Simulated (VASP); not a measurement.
Rb, 1 atom in the cell. It takes space group Pm-3m (No. 221, cubic). Conventional cell: a = 4.562 Å, b = 4.562 Å, c = 4.562 Å, α = 90.00°, β = 90.00°, γ = 90.00°. This isn't the form of Rb at room conditions, which is bcc.

- Program: VASP 6.6.1
- Task: electric field gradients
- Functional: PBE
- Potentials or basis: VASP PAW PBE potentials, release 64 (Rb_sv)
- Cutoff: 520 eV
- k mesh: 10 × 10 × 10
- Occupations: fermi-dirac, width 0.08 eV
- Spin: no spin polarisation
- Dipole correction: no
- Further INCAR settings: ALGO = Normal; EDIFF = 1e-08; NBANDS = 10

Potentials or basis: VASP PAW PBE potentials, release 64 (Rb_sv).

Run with:

```bash
$ cat potpaw_PBE.64/Rb_sv/POTCAR > POTCAR
$ mpirun -np 1 vasp_std > vasp.out
```

Hardware: 1 thread of Intel Xeon 8259CL, with other jobs on the host.

Q: How long does it take, and how much memory?

A: It took 55 s on 1 thread of Intel Xeon 8259CL (shared host), peak memory 0.22 GiB. Counts: scf iterations 13, k points 56.
